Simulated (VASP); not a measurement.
Crystal: Fe.

```
Fe
1.0
     2.25707    0.00000    0.00000
     0.00000    2.25707    0.00000
     0.00000    0.00000    2.25707
Fe
1
Direct
  0.00000 0.00000 0.00000
```

This cell differs from its parent crystal: volume scaled by 0.96.

Base run:

```yaml
Program: VASP 6.6.1
Functional: RPBE
Potentials_or_basis: VASP PAW PBE potentials, release 64 (Fe_sv)
Cutoff: 600 eV
k_mesh: 15 × 15 × 15
Occupations: fermi-dirac, width 0.1 eV
Spin: no spin polarisation
```

Its results: band gap on the k mesh zero (band 8 reaches 14.37 eV, above the bottom of band 9 at 11.60 eV); pressure 4.8 GPa.

Problem. The run is repeated on the same cell with these changes: potentials or basis from VASP PAW PBE potentials, release 64 (Fe_sv) to VASP PAW PBE potentials, release 64 (Fe); cutoff from 600 eV to 520 eV; further incar settings from ALGO = Normal; EDIFF = 1e-06; NBANDS = 14 to ALGO = Normal; EDIFF = 1e-06; NBANDS = 10; valence electrons from 16 to 8. What comes out?

Solution. Band gap on the k mesh zero (band 4 reaches 8.14 eV, above the bottom of band 5 at 5.40 eV); pressure 7.5 GPa.

Caveats: the PAW data sets were made with another functional, which shifts forces and pressure a little; the run has no spin polarisation.

Of two timed runs behind this (RPBE single point), the shorter needed 6.8 s of wall time and the longer 12 s, on one MPI rank of Intel Xeon Platinum 8375C (Ice Lake) or Intel Xeon Platinum 8488C (Sapphire Rapids). Launch command: `mpirun -np 1 vasp_std > vasp.out`. The hosts were shared, so the times are rough.
